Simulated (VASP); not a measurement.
# Si15HC16 (a cell with a defect) in VASP: further runs, part 2 of 2

VASP 6.6.1. Earlier steps stand in the parts before.

### 3 Single point, PBE, collinear spin

Input file INCAR:

```
PREC = Accurate
ENCUT = 520
EDIFF = 1E-6
ISMEAR = -1
SIGMA = 0.01
LREAL = Auto
LASPH = True
NELM = 200
ALGO = Normal
ISIF = 2
LWAVE = False
LCHARG = True
ISPIN = 2
MAGMOM = 0 0 0 0 0 0 0 0 0 0 0 0 0 0 0 0 0.02 0.03 0.02 0 0.07 0.08 0 0.01 0.31 0.01 0 0.04 0.04 0 0 0
LORBIT = 11
NUPDOWN = 1.0
GGA = PE
LELF = True
LVHAR = True
NELECT = 127.0
NBANDS = 88
GGA_COMPAT = False
```

Input file KPOINTS:

```
Automatic mesh
0
Gamma
  1 1 1
```

Input file POSCAR:

```
Si15HC16
1.0
   -4.3797049987      4.3797049987     -4.3797049987
    4.3797049987      4.3797049987      4.3797049987
    4.3797049987     -4.3797049987     -4.3797049987
Si C H
15 16 1
Direct
   -0.0017513522      0.0004873500      0.7483184839
    0.0063794469      0.2512866261      0.5011633005
    0.0061932550      0.5015575952      0.2509358704
   -0.0019503288      0.7485991983     -0.0000875266
    0.2497790578      0.0062436243      0.5018107911
    0.2498415286      0.5022037448      0.0054793272
    0.2497194575      0.7510046388      0.7505123466
    0.4986277163      0.0018005379      0.2516168938
    0.4986831085      0.2520636464      0.0012506897
    0.4924118014      0.4938990580      0.7446019792
    0.4927398883      0.7453648256      0.4938346470
    0.7454743020     -0.0017277048     -0.0021374506
    0.7492446402      0.2510196182      0.7499188703
    0.7494861095      0.5000880222      0.4996248873
    0.7491826725      0.7503505930      0.2505438399
   -0.0165911025     -0.0148247725     -0.0152116083
   -0.0025412813      0.2512110922      0.7510912913
    0.0030800766      0.5024682836      0.5021059413
   -0.0024279103      0.7514818095      0.2507877420
    0.2490643505     -0.0014993025      0.7515086014
    0.2497427738      0.2490221164      0.5215358530
    0.2499119841      0.5223709348      0.2485883900
    0.2490631295      0.7519641678     -0.0019309111
    0.5015437257      0.0038318822      0.5032294063
    0.5280230656      0.2512790270      0.2506909280
    0.5016231357      0.5037459852      0.0033423212
    0.4972057499      0.7492167771      0.7487865808
    0.7501772653     -0.0004043058      0.2504543524
    0.7501770133      0.2508334294     -0.0008715848
    0.7488228593      0.4999520510      0.7501209511
    0.7489530108      0.7506820926      0.4996505400
    0.1257939646      0.1311598685      0.1312159311
```

Potentials or basis: VASP PAW PBE potentials, release 64 (Si, C, H).

Run with:

```console
$ cat potpaw_PBE.64/Si/POTCAR potpaw_PBE.64/C/POTCAR potpaw_PBE.64/H/POTCAR > POTCAR
$ mpirun -np 1 vasp_gam > vasp.out
```

OUTCAR:

```text
PREC = Accurate
   ENCUT = 520
   EDIFF = 1E-6
   ISMEAR = -1
   LREAL = Auto
   LASPH = True
   NELM = 200
   ISIF = 2
   ISPIN = 2
   LORBIT = 11
   NUPDOWN = 1.0
   GGA = PE
   NELECT = 127.0

 ion  position               nearest neighbor table
   1  0.998  0.000  0.748-  16 1.87  31 1.89  17 1.90  20 1.90  15 3.08   2 3.08   5 3.08  13 3.09
                            14 3.10   9 3.10   7 3.10   6 3.11  12 3.11   4 3.12  11 3.13
   2  0.006  0.251  0.501-  21 1.81  18 1.91  28 1.92  17 1.92  10 3.01   5 3.03   1 3.08   7 3.10
                             3 3.10  15 3.10  12 3.12   6 3.12  14 3.13  13 3.13   8 3.15
   3  0.006  0.502  0.251-  22 1.81  18 1.91  29 1.92  19 1.92  11 3.01   6 3.03   4 3.09   7 3.09
                             2 3.10  13 3.10  12 3.12   5 3.13  14 3.13  15 3.13   9 3.14
   4  0.998  0.749  1.000-  16 1.87  30 1.89  19 1.90  23 1.90  13 3.08   3 3.09   6 3.09  15 3.09
                            14 3.10   8 3.10   7 3.10   5 3.11  12 3.11   1 3.12  10 3.13
   5  0.250  0.006  0.502-  21 1.80  24 1.91  20 1.92  19 1.92  10 3.02   2 3.03   1 3.08   8 3.09
[... 494 lines left out ...]
    total drift:                               -0.069997     -0.011920      0.002059

  FREE ENERGIE OF THE ION-ELECTRON SYSTEM (eV)
  ---------------------------------------------------
  free  energy   TOTEN  =      -213.3330028948 eV

  energy  without entropy=     -213.3305713655  energy(sigma->0) =     -213.33178713

 total charge

# of ion       s       p       d       tot
------------------------------------------
    1        0.712   0.990   0.000   1.702
    2        0.709   0.985   0.000   1.694
    3        0.709   0.985   0.000   1.694
    4        0.712   0.990   0.000   1.702
    5        0.708   0.987   0.000   1.695
    6        0.708   0.987   0.000   1.695
[... 24 lines left out ...]
   31        0.823   1.733   0.000   2.556
   32        0.610   0.056   0.000   0.666
--------------------------------------------------
tot         24.519  42.587   0.000  67.107

 magnetization (x)

# of ion       s       p       d       tot
------------------------------------------
    1       -0.000   0.000   0.000   0.000
    2       -0.001  -0.001   0.000  -0.002
    3       -0.001  -0.001   0.000  -0.002
    4       -0.000   0.000   0.000   0.000
    5       -0.001  -0.000   0.000  -0.001
    6       -0.001  -0.000   0.000  -0.001
[... 24 lines left out ...]
   31       -0.000   0.001   0.000   0.001
   32       -0.000  -0.000   0.000  -0.000
--------------------------------------------------
tot          0.025   0.496   0.000   0.521
```

OSZICAR:

```text
N       E                     dE             d eps       ncg     rms          rms(c)
DAV:   1     0.859395338047E+03    0.85940E+03   -0.64861E+04   352   0.136E+03
DAV:   2    -0.134001435043E+03   -0.99340E+03   -0.90816E+03   512   0.272E+02
[... 13 lines left out ...]
DAV:  16    -0.213333027582E+03   -0.45722E-04   -0.13461E-03   448   0.796E-02    0.111E-01
DAV:  17    -0.213333022272E+03    0.53105E-05   -0.11177E-03   456   0.650E-02    0.681E-02
DAV:  18    -0.213333006486E+03    0.15785E-04   -0.12995E-04   432   0.339E-02    0.369E-02
DAV:  19    -0.213333001456E+03    0.50300E-05   -0.86564E-05   448   0.193E-02    0.117E-02
DAV:  20    -0.213333002521E+03   -0.10647E-05   -0.75495E-06   392   0.779E-03    0.538E-03
DAV:  21    -0.213333002895E+03   -0.37377E-06   -0.10625E-06   256   0.372E-03
   1 F= -.21333300E+03 E0= -.21333179E+03  d E =-.243153E-02  mag=     1.0000
```

Wall time 4.9 min (1 thread of Intel Xeon (Emerald Rapids), shared host); peak memory 0.55 GiB.

Results:

| Item | Value |
| --- | --- |
| Free energy | -213.3330 eV |
| Largest force | 0.332 eV/Å |
| Net moment | 1.00 μB per cell |
| Site moments | Si +0.00, -0.00, -0.01 (each value once); C +0.01, +0.02, +0.00, +0.06, +0.07, +0.27, +0.03 (each value once); H -0.00 μB |
| Valence electrons inside the program's atomic spheres | Si 1.70, 1.69, 1.72 (each value once); C 2.62, 2.55, 2.56, 2.57, 2.52, 2.54 (each value once); H 0.67 |

Forces on the atoms (eV/Å):
```
Si  -0.062  0.054  0.034
Si  -0.025  0.019  0.001
Si  -0.034 -0.006 -0.025
Si  -0.067 -0.029 -0.059
Si   0.041  0.033  0.015
Si   0.046 -0.019 -0.031
Si   0.019  0.040 -0.042
Si   0.004  0.048  0.019
Si   0.008 -0.021 -0.054
Si  -0.003  0.017 -0.016
Si  -0.012  0.019 -0.005
Si   0.030 -0.049  0.047
Si  -0.013  0.041  0.015
Si  -0.078  0.011 -0.010
Si  -0.012 -0.017 -0.047
C    0.137  0.057 -0.063
C   -0.048  0.077 -0.228
C   -0.123 -0.137  0.140
C   -0.040  0.217 -0.064
C    0.176  0.065  0.125
C   -0.024 -0.136 -0.089
C   -0.019  0.096  0.124
C    0.171 -0.139 -0.054
C   -0.042 -0.144  0.206
C   -0.039  0.107 -0.103
C   -0.051 -0.219  0.137
C   -0.268  0.140 -0.138
C    0.042  0.105  0.146
C    0.040 -0.140 -0.096
C    0.130  0.148  0.243
C    0.129 -0.233 -0.139
H   -0.013 -0.005  0.009
```

Caveat: the k points lie up to 1.01 Å⁻¹ apart, too coarse for converged energies, forces and pressures; the cell carries a net charge on a neutralising background, which shifts energy and pressure; the total moment is fixed, so each spin has its own Fermi level and the state may be an excited one.
